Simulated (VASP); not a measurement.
Input of a VASP 6.6.1 run:

The input INCAR:

```
  PREC = Accurate
  ENCUT = 680
  EDIFF = 1E-6
  ISMEAR = -1
  SIGMA = 0.1
  LREAL = F
  LASPH = T
  NELM = 120
  ALGO = Normal
  ISIF = 2
  LWAVE = F
  LCHARG = F
  GGA = PS
  NBANDS = 30
  GGA_COMPAT = F
```

The input KPOINTS:

```
regular mesh
0
Gamma
  11 11 15
```

POSCAR

```
Mn
1.0
    3.7513202525      0.0000000000      0.0000000000
   -1.8756601262      3.2487386364      0.0000000000
    0.0000000000      0.0000000000      2.3546330732
Mn
3
Direct
    0.0000000000      1.0000000000      0.0000000000
    0.3333333333      0.6666666667      0.5000000000
    0.6666666667      0.3333333333      0.5000000000
```

Potentials or basis: VASP PAW PBE potentials, release 64 (Mn_sv).

Launch:

```console
$ cat potpaw_PBE.64/Mn_sv/POTCAR > POTCAR
$ mpirun -np 1 vasp_std > vasp.out
```

Problem. Estimate the pressure.

Solution. 28.4 GPa.

Problem. What does it give for the band gap on the k mesh?

Solution. Zero (an odd number of electrons rules out a gap without spin polarisation).

Stress tensor (GPa, compression positive):
```
28.96  0.00  0.00
 0.00 28.96  0.00
 0.00  0.00 27.13
```

Caveat: the cell stands under pressure; the PAW data sets were made with another functional, which shifts forces and pressure a little; the run has no spin polarisation. Spin polarisation is off, so any magnetic state and its effect on volume and gap are missing.

Run time: the PBEsol single point behind this (3 atoms in its input) took 80 s of wall time on one MPI rank of Intel Xeon Platinum 8488C (Sapphire Rapids). The host was shared, so the time is rough.
